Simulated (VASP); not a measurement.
**LiY: single point with PBE**

Crystal: LiY.

```xyz
2
Lattice="3.7254 0.0000 0.0000 0.0000 3.7254 0.0000 0.0000 0.0000 3.7254" Properties=species:S:1:pos:R:3 pbc="T T T"
Li    0.0000    0.0000    0.0000
Y     1.8627    1.8627    1.8627
```

```
Program             : VASP 6.6.1
Task                : single point
Functional          : PBE
Potentials or basis : VASP PAW PBE potentials, release 64 (Li_sv, Y_sv)
Cutoff              : 520 eV
k mesh              : 16 × 16 × 16
Occupations         : gaussian, width 0.1 eV
Spin                : no spin polarisation
```

```yaml
Band_gap_on_the_k_mesh: zero (bands 7 and 8 overlap by 1.15 eV)
```

Levels at points of the mesh, in eV from the Fermi level:
| k point | band 4 | band 5 | band 6 | band 7 | band 8 | band 9 | band 10 | band 11 |
| --- | --- | --- | --- | --- | --- | --- | --- | --- |
| (0.00, 0.00, 0.00) | -22.99 | -22.99 | -4.28 | -0.07 | -0.07 | 3.69 | 3.69 | 3.69 |
| (0.50, 0.00, 0.00) | -22.98 | -22.98 | -2.51 | -0.83 | 0.51 | 1.75 | 1.75 | 3.89 |
| (0.50, 0.50, 0.00) | -23.17 | -22.96 | -1.16 | -0.08 | 0.64 | 0.64 | 2.41 | 2.41 |
| (0.50, 0.50, 0.50) | -23.15 | -23.15 | -0.87 | -0.87 | -0.87 | 4.39 | 4.39 | 4.39 |

Run time: 42 s on 1 thread of Intel(R) Xeon(R) 6975P-C (Granite Rapids) (shared host), peak memory 0.27 GiB.
